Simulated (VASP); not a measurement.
Wanted: the native input for a VASP 6.6.1 run.

```yaml
Task: single point
Functional: PBE
Potentials_or_basis: VASP PAW PBE potentials, release 64 (Ta_pv, H, O)
Cutoff: 600 eV
k_mesh: 6 × 6 × 4
Occupations: gaussian, width 0.1 eV
Spin: collinear spin
Starting_moments: "[1.0, 0.0, 0.0, 0.0] μB"
Dipole_correction: no
Further_INCAR_settings: ALGO = Normal; EDIFF = 1e-06; NBANDS = 24
```

The structure of TaHO2 lies in POSCAR:

```
TaHO2
1.0
    2.9404304558      0.0000000000      0.0000000000
   -1.4702152279      2.5464874728      0.0000000000
    0.0000000000      0.0000000000      5.6200090400
Ta H O
1 1 2
Direct
    0.3333333333      0.6666666667      0.0000000000
    0.6666666667      0.3333333333      0.5000000000
    0.0000000000      0.0000000000      0.2195824288
    0.0000000000      0.0000000000      0.7804175712
```

The input as run:

INCAR

```
ALGO     = Normal         # electronic algorithm
EDIFF    = 1E-6           # SCF threshold, eV
ENCUT    = 600            # plane-wave cutoff, eV
GGA      = PE             # functional
GGA_COMPAT= False        
ISIF     = 2              # what is computed and relaxed
ISMEAR   = 0              # smearing method
ISPIN    = 2              # spin polarisation
LASPH    = True           # aspherical terms in the spheres
LCHARG   = False          # write CHGCAR
LMAXMIX  = 4              # l up to which the mixer works
LORBIT   = 11             # projections on sites
LREAL    = False          # projectors in reciprocal space
LWAVE    = False          # write WAVECAR
MAGMOM   = 1 0 0 0        # initial moments
NBANDS   = 24             # bands
NELM     = 200            # most SCF steps
PREC     = Accurate       # precision mode
SIGMA    = 0.1            # smearing width, eV
```

KPOINTS

```
k-points
0
Gamma
  6 6 4
```

Potentials or basis: VASP PAW PBE potentials, release 64 (Ta_pv, H, O).

The run is started by

```bash
$ cat potpaw_PBE.64/Ta_pv/POTCAR potpaw_PBE.64/H/POTCAR potpaw_PBE.64/O/POTCAR > POTCAR
$ mpirun -np 1 vasp_std > vasp.out
```

Results of the run:

The pressure is 2.6 GPa. The largest force is 0.407 eV/Å. The net moment is -0.38 μB per cell and the site moments are Ta +0.19; H -0.31; O +0.01 μB. The valence electrons inside the program's atomic spheres are Ta 8.90; H 0.35; O 5.00.

Caveat: the k points lie up to 0.41 Å⁻¹ apart; a moment this small can come from the mesh or the smearing.

Wall time 80 s on 1 thread of Intel Xeon 8481C, on a shared host, peak memory 0.21 GiB.
